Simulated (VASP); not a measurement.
# Mg (P6_3/mmc) in VASP: notebook

The runs below take Mg through relaxation of cell and atoms, with PBE.

Program: VASP 6.6.1. These are calculated values, not measurements. Logs are shortened: lines on timing, memory, paths and dates and some standing lists are left out, and cuts for length are marked.

## 1. The cell of the first run

It takes space group P6_3/mmc (No. 194, hexagonal). The conventional cell has a = 2.694 Å, b = 2.694 Å, c = 4.365 Å, α = 90.00°, β = 90.00°, γ = 120.00°. Within 3.5 Å of Mg (site symmetry -6m2) lie 12 Mg at 2.68 to 2.69 Å.

## 2. Relaxation of cell and atoms, PBE, target pressure 50 GPa, at which the enthalpy is minimised

Contents of INCAR:

```
SYSTEM = Mg
ALGO = Normal ; EDIFF = 1E-7
EDIFFG = -0.005 ; ENCUT = 600
GGA = PE ; IBRION = 2
ISIF = 3 ; ISMEAR = -1
LASPH = .TRUE. ; LCHARG = .FALSE.
LREAL = .FALSE. ; LWAVE = .FALSE.
NELM = 100 ; NSW = 60
PREC = Accurate ; PSTRESS = 500.0
SIGMA = 0.1
```

Contents of KPOINTS:

```
k-points
0
G
  16 16 9
  0 0 0
```

Contents of POSCAR:

```
Mg
1.0
    2.6942861245      0.0000000000      0.0000000000
   -1.3471430622      2.3333202289      0.0000000000
    0.0000000000      0.0000000000      4.3647435216
Mg
2
Direct
    0.3333333333      0.6666666667      0.2500000000
    0.6666666667      0.3333333333      0.7500000000
```

Potentials or basis: VASP PAW PBE potentials, release 64 (Mg).

The run is started by

```console
cat potpaw_PBE.64/Mg/POTCAR > POTCAR
mpirun -np 1 vasp_std > vasp.out
```

OUTCAR:

```text
SYSTEM = Mg
   EDIFF = 1E-7
   EDIFFG = -0.005
   ENCUT = 600
   GGA = PE
   IBRION = 2
   ISIF = 3
   ISMEAR = -1
   LASPH = .TRUE.
   LREAL = .FALSE.
   NELM = 100
   NSW = 60
   PREC = Accurate
   PSTRESS = 500.0

 ion  position               nearest neighbor table
   1  0.333  0.667  0.250-   2 2.68   2 2.68   2 2.68   2 2.68   2 2.68   2 2.68
   2  0.667  0.333  0.750-   1 2.68   1 2.68   1 2.68   1 2.68   1 2.68   1 2.68

  LATTYP: Found a hexagonal cell.
 ALAT       =     2.6942861245
 C/A-ratio  =     1.6200000000

  Lattice vectors:

 A1 = (   2.6942861245,   0.0000000000,   0.0000000000)
 A2 = (  -1.3471430622,   2.3333202289,   0.0000000000)
 A3 = (   0.0000000000,   0.0000000000,   4.3647435216)

Analysis of symmetry for initial positions (statically):
=====================================================================
 Subroutine PRICEL returns:
 Original cell was already a primitive cell.

 Routine SETGRP: Setting up the symmetry group for a
 hexagonal supercell.

 Subroutine GETGRP returns: Found 24 space group operations
 (whereof 12 operations were pure point group operations)
 out of a pool of 24 trial point group operations.

The static configuration has the point symmetry D_3d.
 The point group associated with its full space group is D_6h.

Analysis of symmetry for dynamics (positions and initial velocities):
=====================================================================
 Subroutine PRICEL returns:
 Original cell was already a primitive cell.

 Routine SETGRP: Setting up the symmetry group for a
 hexagonal supercell.

 Subroutine GETGRP returns: Found 24 space group operations
 (whereof 12 operations were pure point group operations)
 out of a pool of 24 trial point group operations.

The dynamic configuration has the point symmetry D_3d.
 The point group associated with its full space group is D_6h.

 Subroutine INISYM returns: Found 24 space group operations
 (whereof 12 operations are pure point group operations),
 and found     1 'primitive' translations

----------------------------------------------------------------------------------------

                                     Primitive cell

  volume of cell :      27.4395

  direct lattice vectors                    reciprocal lattice vectors
     2.694286125  0.000000000  0.000000000     0.371155829  0.214286918  0.000000000
    -1.347143062  2.333320229  0.000000000     0.000000000  0.428573836  0.000000000
     0.000000000  0.000000000  4.364743522     0.000000000  0.000000000  0.229108536
[... 96 lines left out ...]
   NUPDOWN=      -1.0000    fix difference up-down
   EMIN   =  10.00;   EMAX   =-10.00  energy-range for DOS
   EFERMI =   0.00;   METHOD = LEGACY
   ISMEAR =    -1;   SIGMA  =   0.10  broadening in eV -4-tet -1-fermi 0-gaus
   EFERMI_NEDOS =   21; number of points for ismear=-14 and -15
   IALGO  =     38    algorithm
   IMIX   =      4    mixing-type and parameters
     AMIX     =   0.40;   BMIX     =  1.00
     AMIX_MAG =   1.60;   BMIX_MAG =  1.00
  volume/ion in A,a.u.               =      13.72        92.59
  Fermi-wavevector in a.u.,A,eV,Ry     =   0.861594  1.628176 10.100202  0.742344
  Thomas-Fermi vector in A             =   1.979271
   LORBIT       =      0    0 simple, 1 ext, 2 COOP (PROOUT), +10 PAW based schemes
   GGA     = PE    functional components
   LHFCALC =     F    Hartree Fock is set to
   AEXX    =    0.0000 exact exchange contribution
   IVDW    =     0    specifies the selected vdW correction
   LEPSILON=     F    determine dielectric tensor
   LRPA    =     F    only Hartree local field effects (RPA)
 conjugate gradient relaxation of ions
 non-spin polarized calculation
  energy-cutoff  :      600.00
  volume of cell :       27.44
 maximum number of plane-waves:       942
 NGX is ok and might be reduce to    24

--------------------------------------- Ionic step        1  -------------------------------------------

 number of electron       4.0000000 magnetization

 Free energy of the ion-electron system (eV)
  ---------------------------------------------------
  ext. energy  EPLUGINS =         0.00000000
  ---------------------------------------------------
  free energy    TOTEN  =        -1.10341463 eV

  energy without entropy =       -1.08100857  energy(sigma->0) =       -1.09221160

------------------------ aborting loop because EDIFF is reached ----------------------------------------

  FORCE on cell =-STRESS in cart. coord.  units (eV):
  Direction    XX          YY          ZZ          XY          YZ          ZX
  --------------------------------------------------------------------------------------
  -------------------------------------------------------------------------------------
  Total        8.7822373      8.7822373      8.6844980      0.0000000      0.0000000     -0.0000000
  in kB      512.7893082    512.7893082    507.0823684      0.0000000      0.0000000     -0.0000000
  external PRESSURE =      10.8869949 kB  Pullay stress =     500.0000000 kB
[... 139 lines left out ...]
--------------------------------------- Ionic step        5  -------------------------------------------

 number of electron       4.0000000 magnetization

 Free energy of the ion-electron system (eV)
  ---------------------------------------------------
  ext. energy  EPLUGINS =         0.00000000
  ---------------------------------------------------
  free energy    TOTEN  =        -1.15128109 eV

  energy without entropy =       -1.12899773  energy(sigma->0) =       -1.14013941

 E-fermi :   5.9433     XC(G=0): -10.2290

 val. band max:        5.9325798305   @ k =   0.4375   0.0000   0.3333
 cond. band min:       5.9640886814   @ k =   0.3125   0.3125   0.2222
 fundamental gap:      0.0315088508
 Fermi energy:         5.9432797177

 k-point     1 :       0.0000    0.0000    0.0000
  band No.  band energies     occupation
      1      -3.4670      2.00000
      2       3.4641      2.00000
      3       4.7709      1.99998
      4      20.0503      0.00000
      5      20.0503      0.00000
      6      21.1239      0.00000
[... 199 lines left out ...]
 k-point    24 :       0.2500    0.1875    0.0000
  band No.  band energies     occupation
      1       0.4050      2.00000
      2       6.8205      0.00031
      3       7.1665      0.00001
      4       8.6202      0.00000
      5      11.2972      0.00000
      6      14.3211      0.00000

 [... further k-points ...]

------------------------ aborting loop because EDIFF is reached ----------------------------------------

  FORCE on cell =-STRESS in cart. coord.  units (eV):
  Direction    XX          YY          ZZ          XY          YZ          ZX
  --------------------------------------------------------------------------------------
  -------------------------------------------------------------------------------------
  Total        8.6118858      8.6118858      8.6120398      0.0000000      0.0000000     -0.0000000
  in kB      500.0835813    500.0835813    500.0925231      0.0000000      0.0000000     -0.0000000
  external PRESSURE =       0.0865619 kB  Pullay stress =     500.0000000 kB
[... 21 lines left out ...]
  energy  without entropy=       -1.1289977277  energy(sigma->0) =       -1.14013941

  enthalpy is  TOTEN    =         7.4591653788 eV   P V=        8.6104464700

 reached required accuracy - stopping structural energy minimisation
```

OSZICAR:

```text
N       E                     dE             d eps       ncg     rms          rms(c)
DAV:   1     0.319795495251E+01    0.31980E+01   -0.16332E+03  1800   0.569E+02
DAV:   2    -0.113194513887E+01   -0.43299E+01   -0.41830E+01  2634   0.400E+01
DAV:   3    -0.115869371905E+01   -0.26749E-01   -0.26273E-01  2316   0.393E+00
[... 23 lines left out ...]
DAV:   1    -0.115201504244E+01    0.12440E-02   -0.12771E-04  2250   0.737E-02    0.319E-03
DAV:   2    -0.115201507076E+01   -0.28324E-07   -0.52705E-07  1962   0.520E-03
   4 F= 0.74591729E+01 E0= 0.74703419E+01  d E =-.498805E-04
       N       E                     dE             d eps       ncg     rms          rms(c)
DAV:   1    -0.115128106746E+01    0.73397E-03   -0.41203E-05  2274   0.424E-02    0.183E-03
DAV:   2    -0.115128109122E+01   -0.23760E-07   -0.16252E-07  1956   0.284E-03
   5 F= 0.74591654E+01 E0= 0.74703071E+01  d E =-.574407E-04
```

CONTCAR:

```text
Mg
   1.00000000000000
     2.7023213431225490    0.0000000000253684   -0.0000000000000000
    -1.3511606714891558    2.3402789323562270   -0.0000000000000000
    -0.0000000000000000   -0.0000000000000000    4.3627631359460857
  Mg
     2
Direct
     0.3333333332999970    0.6666666667000030    0.2500000000000000
     0.6666666667000030    0.3333333332999970    0.7500000000000000

  0.00000000E+00  0.00000000E+00  0.00000000E+00
  0.00000000E+00  0.00000000E+00  0.00000000E+00
```

Run time: 26 s. Hardware: 1 thread of AMD EPYC 9R45 (Zen 5), shared host; peak memory 0.15 GiB.

Results:

```
Free energy                                                : -1.1513 eV
Relaxed volume                                             : 13.80 Å³/atom
Relaxed cell                                               : a = 2.702 Å, b = 2.702 Å, c = 4.363 Å, α = 90.00°, β = 90.00°, γ = 120.00°
Space group after relaxing (to 0.1 Å)                      : P6_3/mmc (No. 194)
Energy change on relaxing (the run minimises the enthalpy) : -23.9 meV/atom
Ionic steps                                                : 5
Pressure after relaxing                                    : 50.0 GPa
Band gap on the k mesh                                     : zero (bands 2 and 3 overlap by 2.34 eV)
```

Step by step:
```csv
step,energy change (eV),largest force (eV/Å),pressure (GPa),volume (Å³)
1,0.0000,0.0000,51.09,27.44
2,-0.1156,0.0000,48.47,27.81
3,-0.0498,0.0000,49.96,27.60
4,-0.0486,0.0000,49.99,27.59
5,-0.0479,0.0000,50.01,27.59
```

Final structure:
```yaml
crystal:
  lattice:
    - [2.70232, 0.00000, 0.00000]
    - [-1.35116, 2.34028, 0.00000]
    - [0.00000, 0.00000, 4.36276]
  atoms:
    - { symbol: Mg, position: [0.33333, 0.66667, 0.25000] }
    - { symbol: Mg, position: [0.66667, 0.33333, 0.75000] }
```

Caveat: the cell is relaxed towards a set pressure, so the run minimises the enthalpy, not the energy.

## 3. Relaxation of cell and atoms, PBE, target pressure 50 GPa, at which the enthalpy is minimised

This run uses another cell than the first one, of 13.75 Å³/atom.

Contents of INCAR:

```
PREC     = Accurate       # precision mode
ENCUT    = 600            # plane-wave cutoff, eV
EDIFF    = 1E-7           # SCF threshold, eV
ISMEAR   = -1             # smearing method
SIGMA    = 0.1            # smearing width, eV
LREAL    = F              # projectors in reciprocal space
LASPH    = T              # aspherical terms in the spheres
NELM     = 60             # most SCF steps
ALGO     = Normal         # electronic algorithm
ISIF     = 3              # what is computed and relaxed
LWAVE    = F              # write WAVECAR
LCHARG   = F              # write CHGCAR
GGA      = PE             # functional
IBRION   = 2              # ionic algorithm
NSW      = 32             # ionic steps
EDIFFG   = -0.005         # ionic threshold
PSTRESS  = 500.0
```

Contents of KPOINTS:

```
regular mesh
0
Gamma
  16 16 9
```

Contents of POSCAR:

```
Mg
1.0
    2.6996668025      0.0000000000      0.0000000000
   -1.3498334012      2.3379800328      0.0000000000
    0.0000000000      0.0000000000      4.3585122951
Mg
2
Direct
    0.3333333333      0.6666666667      0.2500000000
    0.6666666667      0.3333333333      0.7500000000
```

Potentials or basis: VASP PAW PBE potentials, release 64 (Mg).

The run is started by

```console
cat potpaw_PBE.64/Mg/POTCAR > POTCAR
mpirun -np 1 vasp_std > vasp.out
```

Wall time 21 s (1 thread of AMD EPYC 9R45 (Zen 5), shared host); peak memory 0.15 GiB.

Results (log left out):

* Free energy: -1.1513 eV
* Relaxed volume: 13.80 Å³/atom
* Relaxed cell: a = 2.702 Å, b = 2.702 Å, c = 4.363 Å, α = 90.00°, β = 90.00°, γ = 120.00°
* Space group after relaxing (to 0.1 Å): P6_3/mmc (No. 194)
* Energy change on relaxing (the run minimises the enthalpy): -12.7 meV/atom
* Ionic steps: 3
* Pressure after relaxing: 50.0 GPa
* Band gap on the k mesh: zero (bands 2 and 3 overlap by 2.34 eV)

Step by step:
```tsv
step	energy change (eV)	largest force (eV/Å)	pressure (GPa)	volume (Å³)
1	0.0000	0.0000	50.59	27.51
2	-0.0624	0.0000	49.17	27.71
3	-0.0254	0.0000	50.01	27.59
```

Final structure:
```cif
data_structure
_symmetry_space_group_name_H-M 'P 1'
_symmetry_Int_Tables_number 1
_cell_length_a 2.7023
_cell_length_b 2.7023
_cell_length_c 4.3628
_cell_angle_alpha 90.000
_cell_angle_beta 90.000
_cell_angle_gamma 120.000
_cell_volume 27.59
loop_
_atom_site_label
_atom_site_type_symbol
_atom_site_fract_x
_atom_site_fract_y
_atom_site_fract_z
_atom_site_occupancy
Mg1 Mg 0.33333 0.66667 0.25000 1
Mg2 Mg 0.66667 0.33333 0.75000 1
```

Levels at points of the mesh, in eV from the Fermi level:
```
           k point  band 1  band 2  band 3  band 4  band 5
(0.00, 0.00, 0.00)   -9.41   -2.48   -1.17   14.11   14.11
(0.50, 0.00, 0.00)   -3.11   -2.62    3.13    3.65    4.79
```

Caveat: the cell is relaxed towards a set pressure, so the run minimises the enthalpy, not the energy.

## 4. Relaxation of cell and atoms, PBE, target pressure 50 GPa, at which the enthalpy is minimised

Contents of INCAR:

```
PREC = Accurate
ENCUT = 600
EDIFF = 1E-6
ISMEAR = -1
SIGMA = 0.1
LREAL = False
LASPH = True
NELM = 60
ALGO = Normal
ISIF = 3
LWAVE = False
LCHARG = False
GGA = PE
IBRION = 2
NSW = 60
EDIFFG = -0.005
PSTRESS = 500.0
```

Contents of KPOINTS:

```
Automatic mesh
0
Gamma
  10 10 6
```

Contents of POSCAR:

```
Mg
1.0
    3.5470115538      0.0000000000      0.0000000000
   -1.7735057769      3.0718021131      0.0000000000
    0.0000000000      0.0000000000      5.0367564064
Mg
4
Direct
    0.0000000000      0.0000000000      0.0000000000
    0.0000000000      0.0000000000      0.5000000000
    0.3333333333      0.6666666667      0.2500000000
    0.6666666667      0.3333333333      0.7500000000
```

The run is started by

```console
cat potpaw_PBE.64/Mg/POTCAR > POTCAR
mpirun -np 1 vasp_std > vasp.out
```

It took 2.5 min on 1 thread of AMD EPYC 9R45 (Zen 5), shared host; peak memory 0.17 GiB.

The run converged. Its results:

* Free energy: -2.2370 eV
* Relaxed volume: 13.79 Å³/atom
* Relaxed cell: a = 2.690 Å, b = 2.690 Å, c = 8.800 Å, α = 90.00°, β = 90.00°, γ = 120.00°
* Space group after relaxing (to 0.1 Å): P6_3/mmc (No. 194)
* Energy change on relaxing (the run minimises the enthalpy): -1034.0 meV/atom
* Ionic steps: 28
* Pressure after relaxing: 50.1 GPa
* Band gap on the k mesh: zero (bands 4 and 5 overlap by 1.78 eV)

The path:
```csv
step,energy change (eV),largest force (eV/Å),pressure (GPa),volume (Å³)
1,0.0000,0.0000,67.53,54.88
2,-3.8689,0.0000,31.20,67.62
3,-2.0839,0.0000,47.88,60.51
4,-2.0477,0.0000,48.22,60.40
5,-2.0277,0.0000,48.52,59.98
6,-1.8790,0.0000,50.70,58.34
7,-1.4131,0.0000,62.33,53.48
8,5.3470,0.0000,159.76,39.35
9,-0.6186,0.0000,82.06,48.65
10,1.1873,0.0000,110.58,44.17
11,1.5498,0.0000,115.33,43.58
12,1.5460,0.0000,115.32,43.58
13,1.5363,0.0000,115.31,43.58
14,1.5233,0.0000,115.33,43.56
15,1.5254,0.0000,115.51,43.53
16,1.4839,0.0000,115.01,43.59
17,1.3603,0.0000,113.54,43.76
18,1.1169,0.0000,110.63,44.11
19,0.6449,0.0000,105.04,44.81
20,-0.2421,0.0000,94.60,46.24
21,-1.8058,0.0000,76.51,49.18
22,-4.2157,0.0000,49.16,55.43
23,-4.1362,0.0000,50.05,55.17
24,-4.1361,0.0000,50.05,55.17
25,-4.1361,0.0000,50.05,55.17
26,-4.1360,0.0000,50.06,55.17
27,-4.1357,0.0000,50.06,55.17
28,-4.1359,0.0000,50.06,55.17
```

Final structure:
```
CELL_PARAMETERS angstrom
2.69045 0.00000 0.00000
-1.34523 2.33000 0.00000
0.00000 0.00000 8.80036
ATOMIC_POSITIONS crystal
Mg 0.00000 0.00000 0.00000
Mg 0.00000 0.00000 0.50000
Mg 0.33333 0.66667 0.25000
Mg 0.66667 0.33333 0.75000
```

Levels at points of the mesh, in eV from the Fermi level:
```csv
k point,band 1,band 2,band 3,band 4,band 5,band 6,band 7,band 8
"(0.00, 0.00, 0.00)",-9.50,-7.58,-7.57,-2.68,-1.39,6.49,6.50,14.22
"(0.50, 0.00, 0.00)",-3.08,-2.83,-1.73,-1.40,-0.65,-0.41,3.11,3.37
"(0.00, 0.00, 0.50)",-9.01,-9.01,-5.25,-5.25,1.93,1.93,11.62,11.62
"(0.50, 0.00, 0.50)",-2.76,-2.76,-2.21,-2.21,0.93,0.93,1.33,1.33
```

Caveat: the cell is relaxed towards a set pressure, so the run minimises the enthalpy, not the energy; a cell axis changed by over 15 % at a fixed basis, so the end point is rough.

## 5. Summary

| cell | k mesh | gap on the mesh (eV) | pressure (GPa) |
| --- | --- | --- | --- |
| relaxed to 50 GPa from a = 2.694, b = 2.694, c = 4.365 Å, angles 90.0, 90.0, 120.0°, 2 atoms, atomic positions A | 16 × 16 × 9 | none | 50.0 |
| relaxed to 50 GPa from a = 2.700, b = 2.700, c = 4.359 Å, angles 90.0, 90.0, 120.0°, 2 atoms, atomic positions A | 16 × 16 × 9 | none | 50.0 |
| relaxed to 50 GPa from a = 3.547, b = 3.547, c = 5.037 Å, angles 90.0, 90.0, 120.0°, 4 atoms, atomic positions B | 10 × 10 × 6 | none | 50.1 |

Alike in all rows: task relaxation of cell and atoms; level PBE; potentials or basis VASP PAW PBE potentials, release 64 (Mg); no spin polarisation; cutoff (eV) 600; smearing fermi-dirac 0.1 eV.

Caveats: the cell is relaxed towards a set pressure, so the run minimises the enthalpy, not the energy; a cell axis changed by over 15 % at a fixed basis, so the end point is rough (at least some runs).

Total energies depend on the potentials used, so only differences within one code and one set of settings carry meaning.

The gap in the log of VASP goes by the Fermi energy; the results here count the filled bands.